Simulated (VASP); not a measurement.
# AlAu (P4/mmm) in VASP: single point with PBEsol

Aim: the single point of AlAu with PBEsol.

All numbers are computed with VASP 6.6.1; they aren't measurements. Logs are shortened: lines on timing, memory, paths and dates and some standing lists are left out, and cuts for length are marked.

## Step 1: The cell of the first run

The structure is tetragonal, space group P4/mmm (No. 123). The conventional cell has a = 3.101 Å, b = 3.101 Å, c = 3.149 Å, α = 90.00°, β = 90.00°, γ = 90.00°. Within 3.6 Å of Al (site symmetry 4/mmm) lie 8 Au at 2.70 Å and 6 Al at 3.10 to 3.15 Å. Au (site symmetry 4/mmm) has 8 Al at 2.70 Å and 6 Au at 3.10 to 3.15 Å within 3.6 Å.

## Step 2: Single point, PBEsol (strained)

INCAR

```
SYSTEM = AlAu
  ALGO = Normal
  EDIFF = 1E-6
  ENCUT = 500
  GGA = PS
  GGA_COMPAT = .FALSE.
  ISIF = 2
  ISMEAR = 0
  LASPH = .TRUE.
  LCHARG = .TRUE.
  LELF = .TRUE.
  LREAL = .FALSE.
  LVHAR = .TRUE.
  LWAVE = .FALSE.
  NBANDS = 14
  NELM = 120
  PREC = Accurate
  SIGMA = 0.1
```

KPOINTS

```
k-points
0
G
  12 12 12
  0 0 0
```

POSCAR

```
AlAu
1.0
    3.1007551762      0.0000000000      0.0000000000
    0.0000000000      3.1491143062      0.0000000000
    0.0000000000      0.0000000000      3.1007551762
Al Au
1 1
Direct
    0.0000000000      0.0000000000      0.0000000000
    0.5000000000      0.5000000000      0.5000000000
```

Potentials or basis: VASP PAW PBE potentials, release 64 (Al, Au).

Run with:

```console
$ cat potpaw_PBE.64/Al/POTCAR potpaw_PBE.64/Au/POTCAR > POTCAR
$ mpirun -np 1 vasp_std > vasp.out
```

OUTCAR:

```text
SYSTEM = AlAu
   EDIFF = 1E-6
   ENCUT = 500
   GGA = PS
   ISIF = 2
   ISMEAR = 0
   LASPH = .TRUE.
   LREAL = .FALSE.
   NELM = 120
   PREC = Accurate

 ion  position               nearest neighbor table
   1  0.000  0.000  0.000-   2 2.70   2 2.70   2 2.70   2 2.70   2 2.70   2 2.70   2 2.70   2 2.70

   2  0.500  0.500  0.500-   1 2.70   1 2.70   1 2.70   1 2.70   1 2.70   1 2.70   1 2.70   1 2.70

  LATTYP: Found a simple tetragonal cell.
 ALAT       =     3.1007551762
 C/A-ratio  =     1.0155959201

  Lattice vectors:

 A1 = (  -3.1007551762,   0.0000000000,   0.0000000000)
 A2 = (   0.0000000000,   0.0000000000,   3.1007551762)
 A3 = (   0.0000000000,   3.1491143062,   0.0000000000)

Analysis of symmetry for initial positions (statically):
=====================================================================
 Subroutine PRICEL returns:
 Original cell was already a primitive cell.

 Routine SETGRP: Setting up the symmetry group for a
 simple tetragonal supercell.

 Subroutine GETGRP returns: Found 16 space group operations
 (whereof 16 operations were pure point group operations)
 out of a pool of 16 trial point group operations.

The static configuration has the point symmetry D_4h.

Analysis of symmetry for dynamics (positions and initial velocities):
=====================================================================
 Subroutine PRICEL returns:
 Original cell was already a primitive cell.

 Routine SETGRP: Setting up the symmetry group for a
 simple tetragonal supercell.

 Subroutine GETGRP returns: Found 16 space group operations
 (whereof 16 operations were pure point group operations)
 out of a pool of 16 trial point group operations.

The dynamic configuration has the point symmetry D_4h.

 Subroutine INISYM returns: Found 16 space group operations
 (whereof 16 operations are pure point group operations),
 and found     1 'primitive' translations

----------------------------------------------------------------------------------------

                                     Primitive cell

  volume of cell :      30.2777

  direct lattice vectors                    reciprocal lattice vectors
     3.100755176  0.000000000  0.000000000     0.322502082  0.000000000  0.000000000
     0.000000000  3.149114306  0.000000000     0.000000000  0.317549604  0.000000000
     0.000000000  0.000000000  3.100755176     0.000000000  0.000000000  0.322502082

  length of vectors
     3.100755176  3.149114306  3.100755176     0.322502082  0.317549604  0.322502082

  position of ions in fractional coordinates (direct lattice)
     0.000000000  0.000000000  0.000000000
     0.500000000  0.500000000  0.500000000

  ion indices of the primitive-cell ions
   primitive index   ion index
                 1           1
                 2           2

----------------------------------------------------------------------------------------

 KPOINTS: k-points

Automatic generation of k-mesh.
 Grid dimensions read from file:
 generate k-points for:   12   12   12

 Generating k-lattice:

  Cartesian coordinates                     Fractional coordinates (reciprocal lattice)
     0.026875173  0.000000000  0.000000000     0.083333333  0.000000000  0.000000000
     0.000000000  0.026462467  0.000000000     0.000000000  0.083333333  0.000000000
     0.000000000  0.000000000  0.026875173     0.000000000  0.000000000  0.083333333

  Length of vectors
     0.026875173  0.026462467  0.026875173

  Shift w.r.t. Gamma in fractional coordinates (k-lattice)
     0.000000000  0.000000000  0.000000000

 Subroutine IBZKPT returns following result:
 ===========================================

 Found    196 irreducible k-points:

 Following reciprocal coordinates:
            Coordinates               Weight
  0.000000  0.000000  0.000000      1.000000
  0.083333  0.000000  0.000000      4.000000
  0.166667  0.000000  0.000000      4.000000
  0.250000  0.000000  0.000000      4.000000
  0.333333  0.000000  0.000000      4.000000
  0.416667  0.000000  0.000000      4.000000
[... 16 lines left out ...]
  0.083333  0.250000  0.000000      8.000000
  0.166667  0.250000  0.000000      8.000000
 [... further k-points ...]
   k-points           NKPTS =    196   k-points in BZ     NKDIM =    196   number of bands    NBANDS=     14
   number of dos      NEDOS =    301   number of ions     NIONS =      2
   total plane-waves  NPLWV =  13824
   dimension x,y,z NGX =    24 NGY =   24 NGZ =   24
   dimension x,y,z NGXF=    48 NGYF=   48 NGZF=   48
   ions per type =               1   1
   NGX,Y,Z   is equivalent  to a cutoff of  12.87, 12.67, 12.87 a.u.
   NGXF,Y,Z  is equivalent  to a cutoff of  25.74, 25.34, 25.74 a.u.
 SYSTEM =  AlAu
   PREC   = accura    normal or accurate (medium, high low for compatibility)
   ISTART =      0    job   : 0-new  1-cont  2-samecut
   ICHARG =      2    charge: 1-file 2-atom 10-const
   ISPIN  =      1    spin polarized calculation?
   LNONCOLLINEAR =      F non collinear calculations
   LSORBIT =      F    spin-orbit coupling
   LASPH  =      T    aspherical Exc in radial PAW
   ENCUT  =  500.0 eV  36.75 Ry    6.06 a.u.   5.65  5.74  5.65*2*pi/ulx,y,z
   NELM   =    120;   NELMIN=  2; NELMDL= -5     # of ELM steps
   EDIFF  = 0.1E-05   stopping-criterion for ELM
   LREAL  =      F    real-space projection
   EDIFFG = 0.1E-04   stopping-criterion for IOM
   NSW    =      0    number of steps for IOM
   IBRION =     -1    ionic relax: 0-MD 1-quasi-New 2-CG
   NFREE  =      0    steps in history (QN), initial steepest desc. (CG)
   ISIF   =      2    stress and relaxation
   ISYM   =      2    0-nonsym 1-usesym 2-fastsym
   POTIM  = 0.5000    time-step for ionic-motion
   TEBEG  =    0.0;   TEEND  =   0.0 temperature during run
   PSTRESS=    0.0 pullay stress
   NELECT =      14.0000    total number of electrons
   NUPDOWN=      -1.0000    fix difference up-down
   EMIN   =  10.00;   EMAX   =-10.00  energy-range for DOS
   EFERMI =   0.00;   METHOD = LEGACY
   ISMEAR =     0;   SIGMA  =   0.10  broadening in eV -4-tet -1-fermi 0-gaus
   EFERMI_NEDOS =   21; number of points for ismear=-14 and -15
   IALGO  =     38    algorithm
   IMIX   =      4    mixing-type and parameters
     AMIX     =   0.40;   BMIX     =  1.00
     AMIX_MAG =   1.60;   BMIX_MAG =  1.00
  volume/ion in A,a.u.               =      15.14       102.16
  Fermi-wavevector in a.u.,A,eV,Ry     =   1.265930  2.392261 21.804410  1.602579
  Thomas-Fermi vector in A             =   2.399157
   LORBIT       =      0    0 simple, 1 ext, 2 COOP (PROOUT), +10 PAW based schemes
   GGA     = PS    functional components
   LHFCALC =     F    Hartree Fock is set to
   AEXX    =    0.0000 exact exchange contribution
   IVDW    =     0    specifies the selected vdW correction
   LEPSILON=     F    determine dielectric tensor
   LRPA    =     F    only Hartree local field effects (RPA)
 non-spin polarized calculation
 Gauss-broadening in eV      SIGMA  =   0.10
  energy-cutoff  :      500.00
  volume of cell :       30.28
 maximum number of plane-waves:       785
 NGX is ok and might be reduce to    24

 number of electron      13.9999999 magnetization

 Free energy of the ion-electron system (eV)
  ---------------------------------------------------
  ext. energy  EPLUGINS =         0.00000000
  ---------------------------------------------------
  free energy    TOTEN  =        -8.55797903 eV

  energy without entropy =       -8.55579659  energy(sigma->0) =       -8.55688781

 E-fermi :  11.0948     XC(G=0): -12.1019

 val. band max:       11.0775644021   @ k =   0.5000   0.4167   0.5000
 cond. band min:      11.1117041062   @ k =   0.4167   0.4167   0.2500
 fundamental gap:      0.0341397041
 Fermi energy:        11.0947620932

 k-point     1 :       0.0000    0.0000    0.0000
  band No.  band energies     occupation
      1      -1.3495      2.00000
      2       3.6233      2.00000
      3       3.6416      2.00000
      4       5.8893      2.00000
      5       5.8893      2.00000
      6       5.9550      2.00000
      7      13.5543      0.00000
      8      14.0070      0.00000
      9      14.0070      0.00000
     10      18.4491      0.00000
     11      18.6208      0.00000
     12      18.9405      0.00000
     13      27.7194      0.00000
     14      28.0032      0.00000

 k-point     2 :       0.0833    0.0000    0.0000
  band No.  band energies     occupation
      1      -1.2252      2.00000
      2       3.6606      2.00000
      3       3.6859      2.00000
      4       5.7988      2.00000
      5       5.8695      2.00000
      6       5.8988      2.00000
      7      13.1198      0.00000
      8      13.7562      0.00000
      9      14.2033      0.00000
     10      18.3634      0.00000
     11      18.7128      0.00000
     12      19.8960      0.00000
     13      26.8455      0.00000
     14      27.1738      0.00000

 k-point     3 :       0.1667    0.0000    0.0000
  band No.  band energies     occupation
      1      -0.8593      2.00000
      2       3.7383      2.00000
      3       3.8219      2.00000
      4       5.5668      2.00000
      5       5.6493      2.00000
      6       5.9250      2.00000
      7      11.4801      0.00000
      8      14.3218      0.00000
      9      14.7556      0.00000
     10      17.9952      0.00000
     11      18.8374      0.00000
     12      22.0502      0.00000
     13      25.2066      0.00000
     14      25.5430      0.00000
[... 324 lines left out ...]
 k-point    23 :       0.0833    0.2500    0.0000
  band No.  band energies     occupation
      1      -0.1875      2.00000
      2       3.8478      2.00000
      3       3.9505      2.00000
      4       5.2545      2.00000
      5       5.3649      2.00000
      6       5.9395      2.00000
      7       9.7611      2.00000
      8      14.4735      0.00000
      9      15.7325      0.00000
     10      17.8000      0.00000
     11      20.1896      0.00000
     12      22.7565      0.00000
     13      23.6620      0.00000
     14      23.8751      0.00000

 k-point    24 :       0.1667    0.2500    0.0000
  band No.  band energies     occupation
      1       0.1551      2.00000
      2       3.8577      2.00000
      3       4.1593      2.00000
      4       5.0300      2.00000
      5       5.3970      2.00000
      6       5.7382      2.00000
      7      10.1792      2.00000
      8      12.7569      0.00000
      9      16.2437      0.00000
     10      17.7816      0.00000
     11      21.4392      0.00000
     12      21.9849      0.00000
     13      23.5046      0.00000
     14      24.0685      0.00000

 [... further k-points ...]

------------------------ aborting loop because EDIFF is reached ----------------------------------------

  FORCE on cell =-STRESS in cart. coord.  units (eV):
  Direction    XX          YY          ZZ          XY          YZ          ZX
  --------------------------------------------------------------------------------------
  -------------------------------------------------------------------------------------
  Total        1.6447204      1.4580573      1.6447204      0.0000000      0.0000000      0.0000000
  in kB       87.0320644     77.1545958     87.0320644      0.0000000      0.0000000      0.0000000
  external PRESSURE =      83.7395748 kB  Pullay stress =       0.0000000 kB

 VOLUME and BASIS-vectors are now :
 -----------------------------------------------------------------------------
  energy-cutoff  :      500.00
  volume of cell :       30.28
      direct lattice vectors                 reciprocal lattice vectors
     3.100755176  0.000000000  0.000000000     0.322502082  0.000000000  0.000000000
     0.000000000  3.149114306  0.000000000     0.000000000  0.317549604  0.000000000
     0.000000000  0.000000000  3.100755176     0.000000000  0.000000000  0.322502082

 POSITION                                       TOTAL-FORCE (eV/Angst)
 -----------------------------------------------------------------------------------
      0.00000      0.00000      0.00000         0.000000      0.000000      0.000000
      1.55038      1.57456      1.55038         0.000000      0.000000      0.000000
 -----------------------------------------------------------------------------------
    total drift:                                0.000000     -0.000000     -0.000000

  FREE ENERGIE OF THE ION-ELECTRON SYSTEM (eV)
  ---------------------------------------------------
  free  energy   TOTEN  =        -8.5579790286 eV

  energy  without entropy=       -8.5557965936  energy(sigma->0) =       -8.55688781
```

It took 44 s on 1 thread of Intel Xeon 8481C, shared host; peak memory 0.2 GiB.

What came out:

```
Free energy            : -8.5580 eV
Pressure               : 8.4 GPa
Band gap on the k mesh : zero (bands 7 and 8 overlap by 3.87 eV)
```

Stress tensor (GPa, compression positive):
```
8.70 0.00 0.00
0.00 7.72 0.00
0.00 0.00 8.70
```

Levels at points of the mesh, in eV from the Fermi level:
| k point | band 3 | band 4 | band 5 | band 6 | band 7 | band 8 | band 9 | band 10 | band 11 | band 12 |
| --- | --- | --- | --- | --- | --- | --- | --- | --- | --- | --- |
| (0.00, 0.00, 0.00) | -7.45 | -5.21 | -5.21 | -5.14 | 2.46 | 2.91 | 2.91 | 7.35 | 7.53 | 7.85 |
| (0.50, 0.00, 0.00) | -7.02 | -6.31 | -6.20 | -5.06 | -3.47 | 5.38 | 7.04 | 7.47 | 8.41 | 8.71 |
| (0.00, 0.50, 0.00) | -7.07 | -6.19 | -6.19 | -5.01 | -3.68 | 5.40 | 7.41 | 7.41 | 8.61 | 8.61 |
| (0.50, 0.50, 0.00) | -5.98 | -5.94 | -4.22 | -4.15 | -4.09 | -1.41 | 1.09 | 7.62 | 11.09 | 11.10 |
| (0.50, 0.00, 0.50) | -6.05 | -6.05 | -4.14 | -4.04 | -4.04 | -1.22 | 1.21 | 7.30 | 10.79 | 10.79 |
| (0.50, 0.50, 0.50) | -8.01 | -4.18 | -4.09 | -0.25 | 0.52 | 0.53 | 0.53 | 2.48 | 3.83 | 3.83 |

Caveat: the cell differs from its parent crystal (strained); the cell stands under pressure; the PAW data sets were made with another functional, which shifts forces and pressure a little; spin-orbit coupling is left out, which moves the levels of the heavy elements.

The gap in the log of VASP goes by the Fermi energy; the results here count the filled bands.